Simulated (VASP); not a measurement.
# AgBr in VASP: a series of runs, part 2 of 2

VASP 6.6.1.

## 3. Single point, HF

POSCAR reads:

```
AgBr
1.0
    4.0921162106      0.0000000000      0.0414619171
    0.0000000000      4.0919047452      0.0000000000
   -0.0576709922      0.0000000000      5.7835259946
Ag Br
2 2
Direct
    0.7499714259      0.7500000000      0.7499778862
    0.2500285741      0.2500000000      0.2500221138
    0.2499845032      0.2500000000      0.7500035515
    0.7500154968      0.7500000000      0.2499964485
```

INCAR.step1 reads:

```
ALGO = Normal ; EDIFF = 1E-5
ENCUT = 400 ; GGA = PE
GGA_COMPAT = F ; ISIF = 2
ISMEAR = 0 ; KPAR = 4
LASPH = T ; LCHARG = F
LREAL = F ; LWAVE = T
NBANDS = 26 ; NELM = 120
PREC = Accurate ; SIGMA = 0.01
```

INCAR.step2 reads:

```
AEXX = 1.0 ; AGGAC = 0.0
ALDAC = 0.0 ; ALGO = Normal
EDIFF = 1E-6 ; ENCUT = 400
GGA = PE ; GGA_COMPAT = F
ISIF = 2 ; ISMEAR = 0
ISTART = 1 ; KPAR = 4
LASPH = T ; LCHARG = F
LHFCALC = T ; LREAL = F
LWAVE = F ; NBANDS = 26
NELM = 120 ; PREC = Accurate
PRECFOCK = Normal ; SIGMA = 0.01
```

KPOINTS reads:

```
k-points
0
Gamma
  4 4 4
```

Potentials or basis: VASP PAW PBE potentials, release 64 (Ag, Br).

Command:

```
$ cat potpaw_PBE.64/Ag/POTCAR potpaw_PBE.64/Br/POTCAR > POTCAR
$ cp INCAR.step1 INCAR
$ mpirun -np 4 vasp_std > vasp.out
$ cp INCAR.step2 INCAR
$ mpirun -np 4 vasp_std > vasp.out
```

OUTCAR:

```text
AEXX = 1.0
   EDIFF = 1E-6
   ENCUT = 400
   GGA = PE
   ISIF = 2
   ISMEAR = 0
   ISTART = 1
   LASPH = T
   LHFCALC = T
   LREAL = F
   NELM = 120
   PREC = Accurate
   PRECFOCK = Normal

 ion  position               nearest neighbor table
   1  0.750  0.750  0.750-   4 2.89   4 2.89   3 2.89   3 2.89   3 2.89   3 2.89
   2  0.250  0.250  0.250-   3 2.89   3 2.89   4 2.89   4 2.89   4 2.89   4 2.89
   3  0.250  0.250  0.750-   2 2.89   2 2.89   1 2.89   1 2.89   1 2.89   1 2.89
   4  0.750  0.750  0.250-   1 2.89   1 2.89   2 2.89   2 2.89   2 2.89   2 2.89

  LATTYP: Found a simple monoclinic cell.
 ALAT       =     4.0923262543
 B/A-ratio  =     0.9998970001
 C/A-ratio  =     1.4133314804
 COS(beta)  =    -0.0001605320

  Lattice vectors:

 A1 = (   4.0921162106,   0.0000000000,   0.0414619171)
 A2 = (   0.0000000000,  -4.0919047452,   0.0000000000)
 A3 = (   0.0576709922,   0.0000000000,  -5.7835259946)

Analysis of symmetry for initial positions (statically):
=====================================================================
 Subroutine PRICEL returns:
 Original cell was already a primitive cell.

 Routine SETGRP: Setting up the symmetry group for a
 simple monoclinic supercell.

 Subroutine GETGRP returns: Found  4 space group operations
 (whereof  2 operations were pure point group operations)
 out of a pool of  4 trial point group operations.

The static configuration has the point symmetry S_2 .
 The point group associated with its full space group is C_2h.

Analysis of symmetry for dynamics (positions and initial velocities):
=====================================================================
 Subroutine PRICEL returns:
 Original cell was already a primitive cell.

 Routine SETGRP: Setting up the symmetry group for a
 simple monoclinic supercell.

 Subroutine GETGRP returns: Found  4 space group operations
 (whereof  2 operations were pure point group operations)
 out of a pool of  4 trial point group operations.

The dynamic configuration has the point symmetry S_2 .
 The point group associated with its full space group is C_2h.

 Subroutine INISYM returns: Found  4 space group operations
 (whereof  2 operations are pure point group operations),
 and found     1 'primitive' translations

----------------------------------------------------------------------------------------

                                     Primitive cell

  volume of cell :      96.8523

  direct lattice vectors                    reciprocal lattice vectors
     4.092116211  0.000000000  0.041461917     0.244347649  0.000000000  0.002436536
     0.000000000  4.091904745  0.000000000     0.000000000  0.244384966  0.000000000
    -0.057670992  0.000000000  5.783525995    -0.001751721  0.000000000  0.172887435

  length of vectors
     4.092326254  4.091904745  5.783813523     0.244359797  0.244384966  0.172896309

  position of ions in fractional coordinates (direct lattice)
     0.749971426  0.750000000  0.749977886
     0.250028574  0.250000000  0.250022114
     0.249984503  0.250000000  0.750003552
     0.750015497  0.750000000  0.249996448

  ion indices of the primitive-cell ions
   primitive index   ion index
                 1           1
                 2           2
                 3           3
                 4           4

[... 52 lines left out ...]
 [... further k-points ...]
   k-points           NKPTS =     30   k-points in BZ     NKDIM =     64   number of bands    NBANDS=     26
   number of dos      NEDOS =    301   number of ions     NIONS =      4
   total plane-waves  NPLWV =  31360
   dimension x,y,z NGX =    28 NGY =   28 NGZ =   40
   dimension x,y,z NGXF=    56 NGYF=   56 NGZF=   80
   ions per type =               2   2
   NGX,Y,Z   is equivalent  to a cutoff of  11.37, 11.38, 11.50 a.u.
   NGXF,Y,Z  is equivalent  to a cutoff of  22.75, 22.75, 22.99 a.u.
 SYSTEM =  unknown system
   PREC   = accura    normal or accurate (medium, high low for compatibility)
   ISTART =      1    job   : 0-new  1-cont  2-samecut
   ICHARG =      0    charge: 1-file 2-atom 10-const
   ISPIN  =      1    spin polarized calculation?
   LNONCOLLINEAR =      F non collinear calculations
   LSORBIT =      F    spin-orbit coupling
   LASPH  =      T    aspherical Exc in radial PAW
   ENCUT  =  400.0 eV  29.40 Ry    5.42 a.u.   6.67  6.67  9.43*2*pi/ulx,y,z
   NELM   =    120;   NELMIN=  2; NELMDL=  0     # of ELM steps
   EDIFF  = 0.1E-05   stopping-criterion for ELM
   LREAL  =      F    real-space projection
   EDIFFG = 0.1E-04   stopping-criterion for IOM
   NSW    =      0    number of steps for IOM
   IBRION =     -1    ionic relax: 0-MD 1-quasi-New 2-CG
   NFREE  =      0    steps in history (QN), initial steepest desc. (CG)
   ISIF   =      2    stress and relaxation
   ISYM   =      3    0-nonsym 1-usesym 2-fastsym
   POTIM  = 0.5000    time-step for ionic-motion
   TEBEG  =    0.0;   TEEND  =   0.0 temperature during run
   PSTRESS=    0.0 pullay stress
   NELECT =      36.0000    total number of electrons
   NUPDOWN=      -1.0000    fix difference up-down
   EMIN   =  10.00;   EMAX   =-10.00  energy-range for DOS
   EFERMI =   0.00;   METHOD = LEGACY
   ISMEAR =     0;   SIGMA  =   0.01  broadening in eV -4-tet -1-fermi 0-gaus
   EFERMI_NEDOS =   21; number of points for ismear=-14 and -15
   IALGO  =     38    algorithm
   IMIX   =      1    mixing-type and parameters
     AMIX     =   0.40;   BMIX     =  1.00
     AMIX_MAG =   1.60;   BMIX_MAG =  1.00
  volume/ion in A,a.u.               =      24.21       163.40
  Fermi-wavevector in a.u.,A,eV,Ry     =   1.177079  2.224357 18.851079  1.385515
  Thomas-Fermi vector in A             =   2.313432
   LORBIT       =      0    0 simple, 1 ext, 2 COOP (PROOUT), +10 PAW based schemes
   GGA     = PE    functional components
   LHFCALC =     T    Hartree Fock is set to
   PRECFOCK=normal    Normal, Fast or Accurate (Low or Medium for compatibility)
   ENCUT4O =  -1.0   cutoff for four orbital integrals eV
   NKREDX  =     1    reduce k-point grid by
   NKREDY  =     1    reduce k-point grid by
   NKREDZ  =     1    reduce k-point grid by
   AEXX    =    1.0000 exact exchange contribution
   HFSCREEN=    0.0000 screening length (either q_TF or 0.3 A-1)
   HFSCREENC=   0.0000 screening length for correlation (either q_TF or 0.3 A-1)
   ENCUTFOCK=  -1.0 apply spherical cutoff to Coloumb kernel
   IVDW    =     0    specifies the selected vdW correction
   LEPSILON=     F    determine dielectric tensor
   LRPA    =     F    only Hartree local field effects (RPA)
 non-spin polarized calculation
 Gauss-broadening in eV      SIGMA  =   0.01
  energy-cutoff  :      400.00
  volume of cell :       96.85
 maximum number of plane-waves:      1772
 NGX is ok and might be reduce to    28
  NGX = 24; NGY = 24; NGZ = 30

 number of electron      36.0000000 magnetization

 Free energy of the ion-electron system (eV)
  ---------------------------------------------------
  ext. energy  EPLUGINS =         0.00000000
  ---------------------------------------------------
  free energy    TOTEN  =       -20.94534654 eV

  energy without entropy =      -20.94534654  energy(sigma->0) =      -20.94534654

 E-fermi :  -0.5523     XC(G=0):   0.0000

 val. band max:       -0.6001355271   @ k =   0.5000   0.0000   0.5000
 cond. band min:       8.8266335998   @ k =   0.0000   0.0000   0.0000
 fundamental gap:      9.4267691269
 Fermi energy:        -0.5523298367

 k-point     1 :       0.0000    0.0000    0.0000
  band No.  band energies     occupation
      1     -19.6670      2.00000
      2     -19.0464      2.00000
      3      -5.7075      2.00000
      4      -5.6577      2.00000
      5      -5.6547      2.00000
      6      -5.5239      2.00000
[... 685 lines left out ...]
     25      16.1953      0.00000
     26      16.1962      0.00000

 [... further k-points ...]

------------------------ aborting loop because EDIFF is reached ----------------------------------------

  FORCE on cell =-STRESS in cart. coord.  units (eV):
  Direction    XX          YY          ZZ          XY          YZ          ZX
  --------------------------------------------------------------------------------------
  -------------------------------------------------------------------------------------
  Total        4.9843597      4.9850384      4.9779874      0.0000000      0.0000000     -0.0006684
  in kB       82.4536554     82.4648828     82.3482419      0.0000000      0.0000000     -0.0110564
  external PRESSURE =      82.4222600 kB  Pullay stress =       0.0000000 kB

 VOLUME and BASIS-vectors are now :
 -----------------------------------------------------------------------------
  energy-cutoff  :      400.00
  volume of cell :       96.85
      direct lattice vectors                 reciprocal lattice vectors
     4.092116211  0.000000000  0.041461917     0.244347649  0.000000000  0.002436536
     0.000000000  4.091904745  0.000000000     0.000000000  0.244384966  0.000000000
    -0.057670992  0.000000000  5.783525995    -0.001751721  0.000000000  0.172887435

 POSITION                                       TOTAL-FORCE (eV/Angst)
 -----------------------------------------------------------------------------------
      3.02572      3.06893      4.36861         0.000112      0.000000      0.000314
      1.00873      1.02298      1.45638        -0.000112      0.000000     -0.000314
      0.97971      1.02298      4.34803        -0.000080      0.000000      0.000287
      3.05473      3.06893      1.47696         0.000080      0.000000     -0.000287
 -----------------------------------------------------------------------------------
    total drift:                                0.000000      0.000000      0.000000

  FREE ENERGIE OF THE ION-ELECTRON SYSTEM (eV)
  ---------------------------------------------------
  free  energy   TOTEN  =       -20.9453465435 eV

  energy  without entropy=      -20.9453465435  energy(sigma->0) =      -20.94534654
```

Wall time 48 min (4 MPI ranks of AMD EPYC 9R45 (Zen 5), shared host); peak memory 0.21 GiB.

What came out:

| Item | Value |
| --- | --- |
| Free energy | -20.9453 eV |
| Pressure | 8.2 GPa |
| Band gap on the k mesh | 9.43 eV |

Levels at points of the mesh, in eV from the valence-band top:
```csv
k point,band 14,band 15,band 16,band 17,band 18,band 19,band 20,band 21,band 22,band 23
"(0.00, 0.00, 0.00)",-2.70,-2.70,-1.58,-1.58,-1.56,9.43,10.70,15.20,18.43,18.75
"(0.50, 0.00, 0.00)",-2.81,-2.39,-2.39,-0.15,-0.15,13.72,13.72,14.62,14.62,16.02
"(0.00, 0.50, 0.00)",-2.81,-2.39,-2.39,-0.15,-0.15,13.72,13.72,14.62,14.62,16.02
"(0.50, 0.50, 0.00)",-4.46,-2.68,-2.68,-2.68,-2.68,10.70,10.70,15.19,15.19,18.42
"(0.00, 0.00, 0.50)",-1.94,-1.94,-1.94,-1.92,-1.92,12.16,12.16,15.81,15.81,16.14
"(0.50, 0.00, 0.50)",-3.46,-0.03,-0.03,0.00,0.00,12.05,12.06,15.76,15.76,15.76
"(0.00, 0.50, 0.50)",-3.46,-0.03,-0.03,0.00,0.00,12.05,12.05,15.76,15.76,15.77
"(0.50, 0.50, 0.50)",-3.20,-3.20,-3.20,-1.71,-1.71,12.96,12.96,16.36,16.36,16.36
```

Caveat: the PAW data sets were made with another functional, which shifts forces and pressure a little. A k mesh can miss the band edges.
